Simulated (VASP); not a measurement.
# CsCl in VASP: notebook, part 2 of 2

VASP 6.6.1.

**5. Single point, r2SCAN**

POSCAR reads:

```
CsCl
1.0
    0.0000000000      3.5020953315      3.5020953315
    3.5020953315      0.0000000000      3.5020953315
    3.5020953315      3.5020953315      0.0000000000
Cs Cl
1 1
Direct
    0.0000000000      0.0000000000      0.0000000000
    0.5000000000      0.5000000000      0.5000000000
```

INCAR.step1 reads:

```
SYSTEM = CsCl
PREC = Accurate ; ENCUT = 550
ISMEAR = 0 ; SIGMA = 0.01
LREAL = .FALSE. ; LASPH = .TRUE.
NELM = 120 ; NBANDS = 15
GGA = PE ; ALGO = Normal
EDIFF = 1E-5 ; LWAVE = .TRUE.
LCHARG = .FALSE. ; GGA_COMPAT = .FALSE.
```

INCAR.step2 reads:

```
SYSTEM = CsCl
PREC = Accurate ; ENCUT = 550
EDIFF = 1E-6 ; ISMEAR = 0
SIGMA = 0.01 ; LREAL = .FALSE.
LASPH = .TRUE. ; NELM = 120
ALGO = Normal ; ISIF = 2
LWAVE = .FALSE. ; LCHARG = .TRUE.
METAGGA = R2SCAN ; LMIXTAU = .TRUE.
LELF = .TRUE. ; LVHAR = .TRUE.
NBANDS = 15 ; ISTART = 1
GGA_COMPAT = .FALSE.
```

KPOINTS reads:

```
regular mesh
0
G
  6 6 6
  0 0 0
```

Potentials or basis: VASP PAW PBE potentials, release 64 (Cs_sv, Cl).

Started as:

```bash
$ cat potpaw_PBE.64/Cs_sv/POTCAR potpaw_PBE.64/Cl/POTCAR > POTCAR
$ cp INCAR.step1 INCAR
$ mpirun -np 1 vasp_std > vasp.out
$ cp INCAR.step2 INCAR
$ mpirun -np 1 vasp_std > vasp.out
```

OUTCAR:

```text
SYSTEM = CsCl
   PREC = Accurate
   ENCUT = 550
   EDIFF = 1E-6
   ISMEAR = 0
   LREAL = .FALSE.
   LASPH = .TRUE.
   NELM = 120
   ISIF = 2
   METAGGA = R2SCAN
   ISTART = 1

 ion  position               nearest neighbor table
   1  0.000  0.000  0.000-
   2  0.500  0.500  0.500-

  LATTYP: Found a face centered cubic cell.
 ALAT       =     7.0041906630

  Lattice vectors:

 A1 = (   0.0000000000,   3.5020953315,   3.5020953315)
 A2 = (   3.5020953315,   0.0000000000,   3.5020953315)
 A3 = (   3.5020953315,   3.5020953315,   0.0000000000)

Analysis of symmetry for initial positions (statically):
=====================================================================
 Subroutine PRICEL returns:
 Original cell was already a primitive cell.

 Routine SETGRP: Setting up the symmetry group for a
 face centered cubic supercell.

 Subroutine GETGRP returns: Found 48 space group operations
 (whereof 48 operations were pure point group operations)
 out of a pool of 48 trial point group operations.

The static configuration has the point symmetry O_h .

Analysis of symmetry for dynamics (positions and initial velocities):
=====================================================================
 Subroutine PRICEL returns:
 Original cell was already a primitive cell.

 Routine SETGRP: Setting up the symmetry group for a
 face centered cubic supercell.

 Subroutine GETGRP returns: Found 48 space group operations
 (whereof 48 operations were pure point group operations)
 out of a pool of 48 trial point group operations.

The dynamic configuration has the point symmetry O_h .

 Subroutine INISYM returns: Found 48 space group operations
 (whereof 48 operations are pure point group operations),
 and found     1 'primitive' translations

----------------------------------------------------------------------------------------

                                     Primitive cell

  volume of cell :      85.9041

  direct lattice vectors                    reciprocal lattice vectors
     0.000000000  3.502095332  3.502095332    -0.142771670  0.142771670  0.142771670
     3.502095332  0.000000000  3.502095332     0.142771670 -0.142771670  0.142771670
     3.502095332  3.502095332  0.000000000     0.142771670  0.142771670 -0.142771670

  length of vectors
     4.952710715  4.952710715  4.952710715     0.247287787  0.247287787  0.247287787

  position of ions in fractional coordinates (direct lattice)
     0.000000000  0.000000000  0.000000000
     0.500000000  0.500000000  0.500000000

  ion indices of the primitive-cell ions
   primitive index   ion index
                 1           1
                 2           2

----------------------------------------------------------------------------------------

 KPOINTS: regular mesh

Automatic generation of k-mesh.
 Grid dimensions read from file:
 generate k-points for:    6    6    6

 Generating k-lattice:

  Cartesian coordinates                     Fractional coordinates (reciprocal lattice)
    -0.023795278  0.023795278  0.023795278     0.166666667  0.000000000  0.000000000
     0.023795278 -0.023795278  0.023795278     0.000000000  0.166666667  0.000000000
     0.023795278  0.023795278 -0.023795278     0.000000000  0.000000000  0.166666667

  Length of vectors
     0.041214631  0.041214631  0.041214631

  Shift w.r.t. Gamma in fractional coordinates (k-lattice)
     0.000000000  0.000000000  0.000000000

 Subroutine IBZKPT returns following result:
 ===========================================

 Found     16 irreducible k-points:

 Following reciprocal coordinates:
            Coordinates               Weight
  0.000000  0.000000  0.000000      1.000000
  0.166667  0.000000  0.000000      8.000000
  0.333333  0.000000  0.000000      8.000000
  0.500000  0.000000  0.000000      4.000000
  0.166667  0.166667  0.000000      6.000000
  0.333333  0.166667  0.000000     24.000000
[... 8 lines left out ...]
 -0.333333  0.333333  0.166667     24.000000
 -0.333333  0.500000  0.166667     12.000000
   k-points           NKPTS =     16   k-points in BZ     NKDIM =     16   number of bands    NBANDS=     15
   number of dos      NEDOS =    301   number of ions     NIONS =      2
   total plane-waves  NPLWV =  64000
   dimension x,y,z NGX =    40 NGY =   40 NGZ =   40
   dimension x,y,z NGXF=    80 NGYF=   80 NGZF=   80
   ions per type =               1   1
   NGX,Y,Z   is equivalent  to a cutoff of  13.43, 13.43, 13.43 a.u.
   NGXF,Y,Z  is equivalent  to a cutoff of  26.85, 26.85, 26.85 a.u.
 SYSTEM =  CsCl
   PREC   = accura    normal or accurate (medium, high low for compatibility)
   ISTART =      1    job   : 0-new  1-cont  2-samecut
   ICHARG =      0    charge: 1-file 2-atom 10-const
   ISPIN  =      1    spin polarized calculation?
   LNONCOLLINEAR =      F non collinear calculations
   LSORBIT =      F    spin-orbit coupling
   LASPH  =      T    aspherical Exc in radial PAW
   ENCUT  =  550.0 eV  40.42 Ry    6.36 a.u.   9.47  9.47  9.47*2*pi/ulx,y,z
   NELM   =    120;   NELMIN=  2; NELMDL=  0     # of ELM steps
   EDIFF  = 0.1E-05   stopping-criterion for ELM
   LREAL  =      F    real-space projection
   EDIFFG = 0.1E-04   stopping-criterion for IOM
   NSW    =      0    number of steps for IOM
   IBRION =     -1    ionic relax: 0-MD 1-quasi-New 2-CG
   NFREE  =      0    steps in history (QN), initial steepest desc. (CG)
   ISIF   =      2    stress and relaxation
   ISYM   =      2    0-nonsym 1-usesym 2-fastsym
   POTIM  = 0.5000    time-step for ionic-motion
   TEBEG  =    0.0;   TEEND  =   0.0 temperature during run
   PSTRESS=    0.0 pullay stress
   NELECT =      16.0000    total number of electrons
   NUPDOWN=      -1.0000    fix difference up-down
   EMIN   =  10.00;   EMAX   =-10.00  energy-range for DOS
   EFERMI =   0.00;   METHOD = LEGACY
   ISMEAR =     0;   SIGMA  =   0.01  broadening in eV -4-tet -1-fermi 0-gaus
   EFERMI_NEDOS =   21; number of points for ismear=-14 and -15
   IALGO  =     38    algorithm
   IMIX   =      4    mixing-type and parameters
     AMIX     =   0.40;   BMIX     =  1.00
     AMIX_MAG =   1.60;   BMIX_MAG =  1.00
  volume/ion in A,a.u.               =      42.95       289.85
  Fermi-wavevector in a.u.,A,eV,Ry     =   0.934925  1.766752 11.892650  0.874085
  Thomas-Fermi vector in A             =   2.061780
   LORBIT       =      0    0 simple, 1 ext, 2 COOP (PROOUT), +10 PAW based schemes
   METAGGA = R2SCAN    functional components
   LHFCALC =     F    Hartree Fock is set to
   AEXX    =    0.0000 exact exchange contribution
   IVDW    =     0    specifies the selected vdW correction
   LEPSILON=     F    determine dielectric tensor
   LRPA    =     F    only Hartree local field effects (RPA)
 non-spin polarized calculation
 Gauss-broadening in eV      SIGMA  =   0.01
  energy-cutoff  :      550.00
  volume of cell :       85.90
 maximum number of plane-waves:      2565
 NGX is ok and might be reduce to    40
   NGX = 19   NGY = 19   NGZ = 19

 number of electron      16.0000000 magnetization

 Free energy of the ion-electron system (eV)
  ---------------------------------------------------
  ext. energy  EPLUGINS =         0.00000000
  ---------------------------------------------------
  free energy    TOTEN  =       -35.51847090 eV

  energy without entropy =      -35.51847090  energy(sigma->0) =      -35.51847090

 E-fermi :  -1.8025     XC(G=0):  -7.6174

 val. band max:       -1.9441183429   @ k =   0.5000   0.5000   0.0000
 cond. band min:       3.5286563859   @ k =   0.0000   0.0000   0.0000
 fundamental gap:      5.4727747288
 Fermi energy:        -1.8025134512

 k-point     1 :       0.0000    0.0000    0.0000
  band No.  band energies     occupation
      1     -21.3731      2.00000
      2     -14.3785      2.00000
      3      -7.7165      2.00000
      4      -7.7165      2.00000
      5      -7.7165      2.00000
      6      -1.9663      2.00000
      7      -1.9663      2.00000
      8      -1.9663      2.00000
      9       3.5287      0.00000
     10       5.6330      0.00000
     11       5.6330      0.00000
     12       5.6330      0.00000
     13       6.7231      0.00000
     14       6.7231      0.00000
[... 257 lines left out ...]
      2     -14.4017      2.00000
      3      -8.0733      2.00000
      4      -7.9473      2.00000
      5      -7.7769      2.00000
      6      -2.2421      2.00000
      7      -1.9668      2.00000
      8      -1.9634      2.00000
      9       4.6276      0.00000
     10       6.2702      0.00000
     11       6.6890      0.00000
     12       8.2997      0.00000
     13       8.5010      0.00000
     14       8.9639      0.00000
     15       9.9143      0.00000

------------------------ aborting loop because EDIFF is reached ----------------------------------------

  FORCE on cell =-STRESS in cart. coord.  units (eV):
  Direction    XX          YY          ZZ          XY          YZ          ZX
  --------------------------------------------------------------------------------------
  -------------------------------------------------------------------------------------
  Total        0.0196604      0.0196604      0.0196604     -0.0000000      0.0000000     -0.0000000
  in kB        0.3666825      0.3666825      0.3666825     -0.0000000      0.0000000     -0.0000000
  external PRESSURE =       0.3666825 kB  Pullay stress =       0.0000000 kB

 VOLUME and BASIS-vectors are now :
 -----------------------------------------------------------------------------
  energy-cutoff  :      550.00
  volume of cell :       85.90
      direct lattice vectors                 reciprocal lattice vectors
     0.000000000  3.502095332  3.502095332    -0.142771670  0.142771670  0.142771670
     3.502095332  0.000000000  3.502095332     0.142771670 -0.142771670  0.142771670
     3.502095332  3.502095332  0.000000000     0.142771670  0.142771670 -0.142771670

 POSITION                                       TOTAL-FORCE (eV/Angst)
 -----------------------------------------------------------------------------------
      0.00000      0.00000      0.00000         0.000000     -0.000000      0.000000
      3.50210      3.50210      3.50210        -0.000000      0.000000     -0.000000
 -----------------------------------------------------------------------------------
    total drift:                                0.000000     -0.000000      0.000000

  FREE ENERGIE OF THE ION-ELECTRON SYSTEM (eV)
  ---------------------------------------------------
  free  energy   TOTEN  =       -35.5184709003 eV

  energy  without entropy=      -35.5184709003  energy(sigma->0) =      -35.51847090
```

Wall time 88 s (1 thread of Intel Xeon Platinum 8259CL at 2.50GHz (Skylake/Cascade Lake), shared host); peak memory 0.26 GiB.

Results:

```yaml
Free_energy: -35.5185 eV
Pressure: 0.0 GPa
Band_gap_on_the_k_mesh: 5.47 eV (least direct gap 5.50 eV)
```

Caveat: the PAW data sets were made with another functional, which shifts forces and pressure a little; spin-orbit coupling is left out, which moves the levels of the heavy elements. A k mesh can miss the band edges.

**6. Summary**

| level | cell | cutoff (eV) | smearing | gap on the mesh (eV) | pressure (GPa) |
| --- | --- | --- | --- | --- | --- |
| PBE | a = 4.953 Å, angles 60.0°, 2 atoms | 500 | fermi-dirac 0.02 eV | 4.92 | 0.4 |
| PBE | a = 4.922, b = 4.922, c = 4.863 Å, angles 60.4, 60.4, 59.2°, 2 atoms | 500 | fermi-dirac 0.02 eV | 4.97 | 0.9 |
| PBE | a = 4.953, b = 5.004, c = 5.004 Å, angles 59.3, 60.3, 60.3°, 2 atoms | 500 | fermi-dirac 0.02 eV | 4.84 | 0.2 |
| r2SCAN | a = 4.953 Å, angles 60.0°, 2 atoms | 550 | gaussian 0.01 eV | 5.47 | 0.0 |

Alike in all rows: task single point; potentials or basis VASP PAW PBE potentials, release 64 (Cs_sv, Cl); no spin polarisation; k mesh 6 × 6 × 6.

Caveats: spin-orbit coupling is left out, which moves the levels of the heavy elements; the PAW data sets were made with another functional, which shifts forces and pressure a little (at least some runs).

Absolute energies hang on the potentials; compare differences alone.
